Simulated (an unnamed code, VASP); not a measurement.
## Si2W in VASP and in the unnamed code

```
Si W
1.0
    -1.59197    1.59197    4.04647
     1.59197   -1.59197    4.04647
     1.59197    1.59197   -4.04647
Si W
2 1
Direct
  0.31338 0.31338 0.00000
  0.68662 0.68662 0.00000
  0.00000 0.00000 0.00000
```

Alike in both runs: task single point; functional PBE; k mesh 18 × 18 × 18; occupations gaussian, width 0.15 eV; no spin polarisation.

```csv
,VASP,unnamed code
version,VASP 6.6.1,unnamed code
potentials or method,"VASP PAW PBE potentials, release 64 (Si, W_sv)","scalar-relativistic, plane waves, PAW"
plane-wave cutoff (eV),520,420
valence electrons in the cell,22,22
```

The unnamed code gave:

```
gap on the k mesh at the Fermi level (eV)                     : none
pressure (GPa)                                                : 0.6
traceless stress, the component that is largest in VASP (GPa) : -7.69
rms of the force components (eV/Å)                            : 1.218
```

Question: Estimate VASP's values.

Answer: gap on the k mesh at the Fermi level (eV): none; pressure (GPa): 0.6; traceless stress, the component that is largest in VASP (GPa): -7.70; rms of the force components (eV/Å): 1.215.

Atom by atom the forces differ by 0.003 eV/Å (rms over components). A gap of «none» marks a metal or a gap that the smearing closes.

Neither program's run includes spin-orbit coupling.

Run times:

- unnamed code: 15 s of wall time on 2 threads of an Arm Neoverse N1, started by `dft run input.yaml --threads 2 --pin off --max-ram 4096MiB --backend cpu --events-out ev --progress --plain --runs-dir out`.

Each run was timed once on a shared host, so it is rough. A time includes anything else that the run computed. The unnamed code was a development build.
